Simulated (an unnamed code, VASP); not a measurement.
## One calculation of Lu, two programs

```xyz
1
Lattice="3.2906 0.0000 0.0000 0.0000 3.2906 0.0000 0.0000 0.0000 3.2906" Properties=species:S:1:pos:R:3 pbc="T T T"
Lu    0.0000    0.0000    0.0000
```

Alike in both runs: task single point; functional PBE; k mesh 11 × 11 × 11; occupations fermi-dirac, width 0.1 eV; no spin polarisation.

|  | VASP | unnamed code |
| --- | --- | --- |
| version | VASP 6.6.1 | unnamed code |
| potentials or method | VASP PAW PBE potentials, release 64 (Lu) | plane waves (420 eV) with PAW, scalar-relativistic |
| plane-wave cutoff (eV) | 520 | 420 |
| valence electrons in the cell | 25 | 25 |

The unnamed code gave:

- pressure (GPa): -2.1

**Question.** Which values does VASP return?

**Answer.** Pressure (GPa): -2.0.

Spin-orbit coupling is off throughout.

Cost of the runs:

|  | VASP | unnamed code |
| --- | --- | --- |
| wall time | not given | 2.8 s |
| run on | 1 core | 1 thread |
| processor | Intel Xeon Platinum 8259CL (Skylake/Cascade Lake) | Intel Xeon Platinum 8259CL (Skylake/Cascade Lake) |
| launch command | `mpirun -np 1 vasp_std > vasp.out` | `dft run input.yaml --threads 1 --pin off --max-ram 3584MiB --backend cpu --events-out ev --progress --plain --runs-dir out` |

Each time is that of a single run on a host shared with other jobs, which can slow it. A time includes anything else that the run computed. The unnamed code was a development build.
